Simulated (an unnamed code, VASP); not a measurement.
## MgO2 in VASP and in the unnamed code

Contents of POSCAR:

```
MgO2
1.0
    1.6047610160      0.9265092046      3.4066294030
   -1.6047610160      0.9265092046      3.4066294030
    0.0000000000     -1.8530184092      3.4066294030
Mg O
1 2
Direct
    0.0000000000      0.0000000000      0.0000000000
    0.4287860000      0.4287860000      0.4287860000
    0.5712140000      0.5712140000      0.5712140000
```

Contents of INCAR.step1:

```
SYSTEM = MgO2
ALGO = Normal ; EDIFF = 1E-5
ENCUT = 920 ; GGA = PE
GGA_COMPAT = .False. ; ISMEAR = 0
LASPH = .True. ; LCHARG = .False.
LREAL = .False. ; LWAVE = .True.
NBANDS = 18 ; NELM = 120
PREC = Accurate ; SIGMA = 0.05
```

File INCAR.step2:

```
SYSTEM = MgO2
ALGO = Normal ; EDIFF = 1E-6
ENCUT = 920 ; GGA_COMPAT = .False.
ISIF = 2 ; ISMEAR = 0
ISTART = 1 ; LASPH = .True.
LCHARG = .False. ; LMIXTAU = .True.
LREAL = .False. ; LWAVE = .False.
METAGGA = R2SCAN ; NBANDS = 18
NELM = 120 ; PREC = Accurate
SIGMA = 0.05
```

KPOINTS

```
k-points
0
Gamma
  12 12 12
  0 0 0
```

Input for the unnamed code:

```yaml
crystal:
  lattice:
    - [1.604761016, 0.9265092046, 3.406629403]
    - [-1.604761016, 0.9265092046, 3.406629403]
    - [0.0, -1.8530184092, 3.406629403]
  atoms:
    - { symbol: Mg, position: [0.0, 0.0, 0.0] }
    - { symbol: O, position: [0.428786, 0.428786, 0.428786] }
    - { symbol: O, position: [0.571214, 0.571214, 0.571214] }
basis:
  ecutwfc: 500
kpoints:
  mp_grid: { grid: [12, 12, 12] }
hamiltonian:
  xc: r2scan
scf:
  occupations: { method: gaussian, width: 0.05 }
output:
  forces: true
  stress: true
  eigenvalues: true
```

Change from the starting cell: strain +0.000 along x and y, -0.025 along z, atoms carried along.

Alike in both runs: task single point; functional r2SCAN; k mesh 12 × 12 × 12; occupations gaussian, width 0.05 eV; no spin polarisation.

|  | VASP | unnamed code |
| --- | --- | --- |
| version | VASP 6.6.1 | unnamed code |
| potentials or method | VASP PAW PBE potentials, release 64 (Mg_sv, O) | scalar-relativistic, plane waves, PAW |
| plane-wave cutoff (eV) | 920 | 500 |
| valence electrons in the cell | 22 | 22 |

VASP gave:

```
gap on the k mesh at the Fermi level (eV)                     : 3.48
least direct gap on the mesh (eV)                             : 3.48
pressure (GPa)                                                : 0.3
traceless stress, the component that is largest in VASP (GPa) : 8.93
rms of the force components (eV/Å)                            : 0.361
```

Which values does the unnamed code return?

gap on the k mesh at the Fermi level (eV): 3.51; least direct gap on the mesh (eV): 3.51; pressure (GPa): -0.6; traceless stress, the component that is largest in VASP (GPa): 7.69; rms of the force components (eV/Å): 0.254.

VASP's potentials were made for PBE, not for r2SCAN. Atom by atom the forces differ by 0.107 eV/Å (rms over components).

How long it took:

|  | VASP | unnamed code |
| --- | --- | --- |
| wall time | not given | 12 s |
| run on | 1 core | 1 thread |
| processor | AMD EPYC 9R45 (Zen 5) | AMD EPYC (Zen 3) |
| launch command | `mpirun -np 1 vasp_std > vasp.out` | `dft run input.yaml --threads 1 --pin off --max-ram 2560MiB --backend cpu --events-out ev --progress --plain --runs-dir out` |

Each run was timed once on a host shared with other jobs, which can slow it. A time includes anything else that the run computed. The unnamed code was a development build.
